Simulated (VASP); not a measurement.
A run of VASP 6.6.1 is set up as follows.

Contents of INCAR:

```
SYSTEM = ZnCd3O4
PREC = Accurate
ENCUT = 600
EDIFF = 1E-6
ISMEAR = 1
SIGMA = 0.1
LREAL = .FALSE.
LASPH = .TRUE.
NELM = 120
ALGO = Normal
ISIF = 2
LWAVE = .FALSE.
LCHARG = .TRUE.
GGA = PE
LELF = .TRUE.
LVHAR = .TRUE.
NBANDS = 46
GGA_COMPAT = .FALSE.
```

KPOINTS

```
Automatic mesh
0
G
  10 10 4
  0 0 0
```

POSCAR

```
ZnCd3O4
1.0
    3.4302394218      0.0000000000      0.0000000000
    0.0000000000      3.4302394218      0.0000000000
    0.0000000000      0.0000000000      9.9830777052
Zn Cd O
1 3 4
Direct
    0.5000000000      0.5000000000      0.0000000000
    0.0000000000      0.0000000000      0.7669564515
    0.0000000000      0.0000000000      0.2330435485
    0.5000000000      0.5000000000      0.5000000000
    0.5000000000      0.0000000000      0.9008517228
    0.0000000000      0.5000000000      0.0991482772
    0.5000000000      0.0000000000      0.3664800529
    0.0000000000      0.5000000000      0.6335199471
```

Potentials or basis: VASP PAW PBE potentials, release 64 (Zn, Cd, O).

Command:

```sh
$ cat potpaw_PBE.64/Zn/POTCAR potpaw_PBE.64/Cd/POTCAR potpaw_PBE.64/O/POTCAR > POTCAR
$ mpirun -np 1 vasp_std > vasp.out
```

(1) Estimate the pressure.

(2) Predict the band gap on the k mesh.

(3) Predict the largest force.

Answers

(1) 8.4 GPa.

(2) zero (filled and empty bands touch).

(3) 0.063 eV/Å.

Caveat: the cell stands under pressure; semilocal functionals underestimate gaps, and a narrow one can read as zero.

Timing: the PBE single point behind this (8 atoms in its input) took 5.4 min (wall time) on one MPI rank of virtual AMD Turin. The host was shared, so the time is rough.
